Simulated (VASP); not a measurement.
# SrLi36Nb35O107 (a cell with a defect) in VASP: single point with PBE

Aim: the single point of SrLi36Nb35O107 (a cell with a defect) with PBE.

All numbers are computed with VASP 6.6.1; they aren't measurements. Logs are shortened: lines on timing, memory, paths and dates and some standing lists are left out, and cuts for length are marked.

**1. The cell of the first run**

The cell holds a defect, 179 atoms: a = 15.570 Å, b = 15.570 Å, c = 11.101 Å, α = 62.13°, β = 62.13°, γ = 60.00°.

**2. Single point, PBE, collinear spin**

INCAR reads:

```
  PREC = Accurate
  ENCUT = 520
  EDIFF = 1E-6
  ISMEAR = 0
  SIGMA = 0.01
  LREAL = Auto
  LASPH = T
  NELM = 150
  ALGO = Normal
  ISIF = 2
  LWAVE = F
  LCHARG = F
  ISPIN = 2
  MAGMOM = 0 0 0 0 0 0 0 0 0 0 0 0 0 0 0 0 0 0 0 0 0 0 0 0 0 0 0 0 0 0 0 0 0 0 0 0 0 0 0 0 0 0 0 0 0 0 0 0 0 0 0 0 -0.01 -0.01 0 0 -0.01 0 0 0 0 0 0 0 0 0 0 0 0 0 0 0 0 0 0 0 0 0 0 0 0 0 0 0 0 0 0 0 0 0 0 0 0 0 0.01 0 0 0 0.01 0 0 0 0 0 0.01 0 0.03 0 0 0 0 0 0 0 0 0.01 0 0 0.51 0 0.39 0 0 0.03 0 0 0 0 0 0 0 0.37 0.52 0.02 0 0 0 0 0 0 0.01 0 0 0 0 0 0 0 0 0 0 0 0 0 0 0 0 0 0 0 0 0 0 0 0 0 0 0 0.03 0 0 0 0 0 0 0 0 0 0.02
  LORBIT = 11
  NUPDOWN = 2.0
  LMAXMIX = 4
  GGA = PE
  NELECT = 1214.0
  NBANDS = 706
  NCORE = 2
```

KPOINTS reads:

```
Automatic mesh
0
Gamma
  1 1 1
```

POSCAR reads:

```
SrLi36Nb35O107
1.0
   -7.7848504100     13.4837564300      0.0000000000
  -15.5697008100      0.0000000000      0.0000000000
   -5.1899002700      2.9963903200      9.3444465000
Li Nb O Sr
36 35 107 1
Direct
    0.0920610321      0.0933583497      0.0817338164
    0.2619608606      0.2609294773      0.3269903689
    0.0951893801      0.0952087323      0.5782664627
    0.2593726028      0.2621329529      0.8309085610
    0.0924199029      0.4292657307      0.0742189762
    0.2572539252      0.5917114694      0.3253728325
[... 171 lines left out ...]
    0.8740268250      0.9494087228      0.6496708952
    0.3317421150      0.6760057799      0.4764618482
```

Potentials or basis: VASP PAW PBE potentials, release 64 (Li_sv, Nb_sv, O, Sr_sv).

Started as:

```
$ cat potpaw_PBE.64/Li_sv/POTCAR potpaw_PBE.64/Nb_sv/POTCAR potpaw_PBE.64/O/POTCAR potpaw_PBE.64/Sr_sv/POTCAR > POTCAR
$ mpirun -np 8 vasp_gam > vasp.out
```

OUTCAR:

```text
PREC = Accurate
   ENCUT = 520
   EDIFF = 1E-6
   ISMEAR = 0
   LREAL = Auto
   LASPH = T
   NELM = 150
   ISIF = 2
   ISPIN = 2
   LORBIT = 11
   NUPDOWN = 2.0
   GGA = PE
   NELECT = 1214.0

 ion  position               nearest neighbor table
   1  0.092  0.093  0.082-  75 2.08 147 2.08 100 2.10  78 2.28  79 2.28  80 2.28
   2  0.262  0.261  0.327-  73 2.06 107 2.09  86 2.10 110 2.23  88 2.26
   3  0.095  0.095  0.578-  81 2.05 106 2.05 153 2.10  73 2.26  74 2.26  72 2.27
   4  0.259  0.262  0.831-  92 2.07 113 2.08  79 2.11  94 2.22
   5  0.092  0.429  0.074- 159 2.08  77 2.08  87 2.09  90 2.19  92 2.24  91 2.27
   6  0.257  0.592  0.325- 119 2.02  85 2.05  97 2.09  89 2.14  99 2.18 179 3.36
   7  0.090  0.429  0.579-  93 2.04 165 2.06  83 2.10  85 2.26  84 2.27  86 2.28
   8  0.261  0.599  0.813- 125 2.11  91 2.12 103 2.13  95 2.21 105 2.22 128 2.27 179 3.15
   9  0.093  0.759  0.074-  98 2.03 171 2.08  89 2.12 103 2.18 102 2.21 101 2.27
  10  0.267  0.952  0.309-  76 1.93 131 1.97  74 2.01 134 2.16 179 3.59
  11  0.075  0.760  0.610- 177 1.93  95 2.01 104 2.02  96 2.18 179 3.31
  12  0.261  0.928  0.829- 137 2.07 102 2.08  80 2.09 106 2.25 140 2.25  82 2.27
  13  0.427  0.096  0.078- 110 2.08  76 2.08 136 2.09 113 2.25 115 2.27 114 2.27
  14  0.600  0.258  0.322- 108 2.07 143 2.09 123 2.18 121 2.18 146 2.22 112 2.24
  15  0.427  0.094  0.578-  82 2.07 116 2.08 142 2.08 109 2.25 107 2.26 108 2.27
  16  0.594  0.260  0.828- 114 2.07 149 2.07 127 2.09 129 2.25
  17  0.431  0.422  0.076- 122 2.04 112 2.05  88 2.09 127 2.19 126 2.24
[... 146 lines left out ...]
 164  0.741  0.535  0.655-  67 1.91  68 2.06  31 2.12
 165  0.952  0.407  0.656-  67 1.89   7 2.06  41 2.15  28 2.24
 166  0.869  0.619  0.653-  67 1.87  35 2.09  45 2.17
 167  0.702  0.907  0.405-  60 1.89  22 2.08  69 2.16  35 2.26
 168  0.907  0.786  0.405-  45 1.89  34 2.04  69 2.18  35 2.28
 169  0.782  0.704  0.408-  68 1.89  30 2.12  69 2.16  35 2.25
 170  0.740  0.870  0.155-  69 1.87  33 2.07  62 2.17  22 2.28
 171  0.951  0.739  0.157-  69 1.88   9 2.08  47 2.16  30 2.23
 172  0.869  0.953  0.156-  69 1.89  25 2.09  34 2.11  39 2.17
 173  0.704  0.908  0.903-  62 1.89  24 2.11  71 2.13  33 2.27
 174  0.907  0.785  0.904-  47 1.88  36 2.08  71 2.17  33 2.22
 175  0.786  0.702  0.901-  70 1.87  32 2.05  71 2.17
 176  0.738  0.870  0.656-  71 1.87  35 2.07  60 2.16  24 2.26
 177  0.950  0.738  0.658-  71 1.89  11 1.93  45 2.14  32 2.21
 178  0.874  0.949  0.650-  71 1.87  27 2.09  37 2.17
 179  0.332  0.676  0.476- 119 2.36 133 2.37  95 2.41 105 2.43 128 2.45   8 3.15  23 3.21  19 3.22
                            99 3.22  11 3.31   6 3.36 134 3.43  97 3.48  18 3.49 124 3.53  10 3.59

  LATTYP: Found a base centered monoclinic cell.
 ALAT       =    23.9527366925
 B/A-ratio  =     0.6500176162
 C/A-ratio  =     0.4634541598
 COS(beta)  =    -0.3191201952

  Lattice vectors:

 A1 = (  -2.5949501400,  10.4873661100,  -9.3444465000)
 A2 = ( -10.3798005400,  -2.9963903200,  -9.3444465000)
 A3 = (  -5.1899002700,   2.9963903200,   9.3444465000)

Analysis of symmetry for initial positions (statically):
=====================================================================
 Subroutine PRICEL returns:
 Original cell was already a primitive cell.

 Routine SETGRP: Setting up the symmetry group for a
 base centered monoclinic supercell.

 Subroutine GETGRP returns: Found  1 space group operations
 (whereof  1 operations were pure point group operations)
 out of a pool of  4 trial point group operations.

The static configuration has the point symmetry C_1 .

Analysis of symmetry for dynamics (positions and initial velocities):
=====================================================================
 Subroutine PRICEL returns:
 Original cell was already a primitive cell.

 Routine SETGRP: Setting up the symmetry group for a
 base centered monoclinic supercell.

 Subroutine GETGRP returns: Found  1 space group operations
 (whereof  1 operations were pure point group operations)
 out of a pool of  4 trial point group operations.

The dynamic configuration has the point symmetry C_1 .

Analysis of structural, dynamic, and magnetic symmetry:
=====================================================================
 Subroutine PRICEL returns:
 Original cell was already a primitive cell.

 Routine SETGRP: Setting up the symmetry group for a
 base centered monoclinic supercell.

 Subroutine GETGRP returns: Found  1 space group operations
 (whereof  1 operations were pure point group operations)
 out of a pool of  4 trial point group operations.

The overall configuration has the point symmetry C_1 .

[... 179 lines left out ...]
   PREC   = accura    normal or accurate (medium, high low for compatibility)
   ISTART =      0    job   : 0-new  1-cont  2-samecut
   ICHARG =      2    charge: 1-file 2-atom 10-const
   ISPIN  =      2    spin polarized calculation?
   LNONCOLLINEAR =      F non collinear calculations
   LSORBIT =      F    spin-orbit coupling
   LASPH  =      T    aspherical Exc in radial PAW
   ENCUT  =  520.0 eV  38.22 Ry    6.18 a.u.  28.95 28.95 20.64*2*pi/ulx,y,z
   NELM   =    150;   NELMIN=  2; NELMDL= -5     # of ELM steps
   EDIFF  = 0.1E-05   stopping-criterion for ELM
   LREAL  =      T    real-space projection
   EDIFFG = 0.1E-04   stopping-criterion for IOM
   NSW    =      0    number of steps for IOM
   IBRION =     -1    ionic relax: 0-MD 1-quasi-New 2-CG
   NFREE  =      0    steps in history (QN), initial steepest desc. (CG)
   ISIF   =      2    stress and relaxation
   ISYM   =      2    0-nonsym 1-usesym 2-fastsym
   POTIM  = 0.5000    time-step for ionic-motion
   TEBEG  =    0.0;   TEEND  =   0.0 temperature during run
   PSTRESS=    0.0 pullay stress
   NELECT =    1214.0000    total number of electrons
   NUPDOWN=       2.0000    fix difference up-down
   EMIN   =  10.00;   EMAX   =-10.00  energy-range for DOS
   EFERMI =   0.00;   METHOD = LEGACY
   ISMEAR =     0;   SIGMA  =   0.01  broadening in eV -4-tet -1-fermi 0-gaus
   EFERMI_NEDOS =   21; number of points for ismear=-14 and -15
   IALGO  =     38    algorithm
   IMIX   =      4    mixing-type and parameters
     AMIX     =   0.40;   BMIX     =  1.00
     AMIX_MAG =   1.60;   BMIX_MAG =  1.00
  volume/ion in A,a.u.               =      10.96        73.96
  Fermi-wavevector in a.u.,A,eV,Ry     =   1.395081  2.636321 26.480359  1.946251
  Thomas-Fermi vector in A             =   2.518568
   LORBIT       =     11    0 simple, 1 ext, 2 COOP (PROOUT), +10 PAW based schemes
   GGA     = PE    functional components
   LHFCALC =     F    Hartree Fock is set to
   AEXX    =    0.0000 exact exchange contribution
   IVDW    =     0    specifies the selected vdW correction
   LEPSILON=     F    determine dielectric tensor
   LRPA    =     F    only Hartree local field effects (RPA)
 spin polarized calculation
 Gauss-broadening in eV      SIGMA  =   0.01
  energy-cutoff  :      520.00
  volume of cell :     1961.75
 maximum number of plane-waves:     26424
 NGX is ok and might be reduce to   108
   NGX = 57   NGY = 57   NGZ = 41

 number of electron    1214.0000002 magnetization       1.9999922

 Free energy of the ion-electron system (eV)
  ---------------------------------------------------
  ext. energy  EPLUGINS =         0.00000000
  ---------------------------------------------------
  free energy    TOTEN  =     -1424.01659934 eV

  energy without entropy =    -1424.01659934  energy(sigma->0) =    -1424.01659934

 E-fermi :   3.3835     XC(G=0): -10.6225

 val. band max:        3.2733843612   @ k =   0.0000   0.0000   0.0000
 cond. band min:       4.1535275817   @ k =   0.0000   0.0000   0.0000
 fundamental gap:      0.8801432205
 Fermi energy:         3.3286965689

 spin component 1

 k-point     1 :       0.0000    0.0000    0.0000
  band No.  band energies     occupation
      1     -51.1160      1.00000
      2     -51.0788      1.00000
      3     -51.0724      1.00000
      4     -51.0488      1.00000
      5     -51.0257      1.00000
      6     -51.0143      1.00000
[... 611 lines left out ...]
    618       6.9615      0.00000
    619       6.9718      0.00000
 Fermi energy:         3.3834510000

 spin component 2

 k-point     1 :       0.0000    0.0000    0.0000
  band No.  band energies     occupation
      1     -51.1221      1.00000
      2     -51.0795      1.00000
      3     -51.0787      1.00000
      4     -51.0491      1.00000
      5     -51.0257      1.00000
      6     -51.0144      1.00000
[... 611 lines left out ...]
    618       6.9653      0.00000
    619       6.9753      0.00000
 [bands above 619 left out]

------------------------ aborting loop because EDIFF is reached ----------------------------------------

  FORCE on cell =-STRESS in cart. coord.  units (eV):
  Direction    XX          YY          ZZ          XY          YZ          ZX
  --------------------------------------------------------------------------------------
  -------------------------------------------------------------------------------------
  Total       -5.2686577     -2.5140687     -2.0890050     -1.1857185      2.8854406     -2.0102504
  in kB       -4.3029453     -2.0532554     -1.7061033     -0.9683836      2.3565571     -1.6417839
  external PRESSURE =      -2.6874347 kB  Pullay stress =       0.0000000 kB

 VOLUME and BASIS-vectors are now :
 -----------------------------------------------------------------------------
  energy-cutoff  :      520.00
  volume of cell :     1961.75
      direct lattice vectors                 reciprocal lattice vectors
    -7.784850410 13.483756430  0.000000000     0.000000000  0.074163309 -0.023781208
   -15.569700810  0.000000000  0.000000000    -0.064227310 -0.037081655 -0.023781208
    -5.189900270  2.996390320  9.344446500     0.000000000  0.000000000  0.107015434

 POSITION                                       TOTAL-FORCE (eV/Angst)
 -----------------------------------------------------------------------------------
     -2.59443      1.48623      0.76376        -0.000856     -0.001092     -0.004971
     -7.79897      4.51201      3.05554        -0.003068     -0.000095     -0.005277
     -5.22455      3.01622      5.40358         0.002629     -0.002059     -0.004642
    -10.41284      5.98704      7.76438        -0.003243      0.003203     -0.004055
     -7.78820      1.46856      0.69354         0.000747      0.000253     -0.001830
    -12.90411      4.44369      3.04043        -0.000989     -0.006946     -0.002945
[... 171 lines left out ...]
    -24.95791     13.73183      6.07081        -0.006587      0.013473     -0.015373
    -15.58056      5.90080      4.45227        -0.044659     -0.043816     -0.049411
 -----------------------------------------------------------------------------------
    total drift:                                0.066995     -0.006236      0.041824

  FREE ENERGIE OF THE ION-ELECTRON SYSTEM (eV)
  ---------------------------------------------------
  free  energy   TOTEN  =     -1424.0165993380 eV

  energy  without entropy=    -1424.0165993380  energy(sigma->0) =    -1424.01659934

 total charge

# of ion       s       p       d       tot
------------------------------------------
    1        2.012   0.044   0.000   2.056
    2        2.012   0.044   0.000   2.057
    3        2.013   0.046   0.000   2.059
    4        2.012   0.043   0.000   2.056
    5        2.013   0.045   0.000   2.057
    6        2.015   0.049   0.000   2.064
[... 171 lines left out ...]
  178        1.571   3.490   0.000   5.061
  179        2.009   5.794   0.259   8.062
--------------------------------------------------
tot        319.991 595.450  73.758 989.199

 magnetization (x)

# of ion       s       p       d       tot
------------------------------------------
    1        0.000   0.000   0.000   0.000
    2        0.000   0.000   0.000   0.000
    3       -0.000  -0.000   0.000  -0.000
    4        0.000   0.000   0.000   0.000
    5       -0.000  -0.000   0.000  -0.000
    6       -0.000  -0.000   0.000  -0.001
[... 171 lines left out ...]
  178        0.000   0.000   0.000   0.000
  179        0.003   0.015   0.011   0.028
--------------------------------------------------
tot          0.033   1.677  -0.051   1.659
```

It took 29 min on 8 MPI ranks of Intel Xeon Platinum 8375C at 2.90GHz (Ice Lake), shared host; peak memory 0.68 GiB.

Results:

- Free energy: -1424.0166 eV
- Largest force: 0.080 eV/Å
- Net moment: 2.00 μB per cell
- Site moments: Li +0.00, -0.00 (each value once); Nb +0.00, -0.00, -0.01, -0.02 (each value once); O +0.00, -0.00, +0.01, +0.03, +0.44, +0.33, +0.02, +0.32, +0.45 (each value once); Sr +0.03 μB
- Valence electrons inside the program's atomic spheres: Li 2.06, 2.05, 2.08, 2.07 (each value once); Nb 10.40, 10.44, 10.47, 10.43, 10.42, 10.58, 10.48, 10.46, 10.41 (each value once); O 5.07, 5.06, 5.05, 5.08, 5.03, 4.97, 4.98, 4.96, 5.04 (each value once); Sr 8.06

Caveat: the k points lie up to 0.67 Å⁻¹ apart; the cell carries a net charge on a neutralising background, which shifts energy and pressure; the cell is charged against a uniform background, so pressure and absolute levels hang on convention; the cutoff is under 1.25 times the usual one of these potentials, so pressure, stress and relaxed cells hold a basis-set (Pulay) error; the total moment is fixed, so each spin has its own Fermi level and the state may be an excited one.
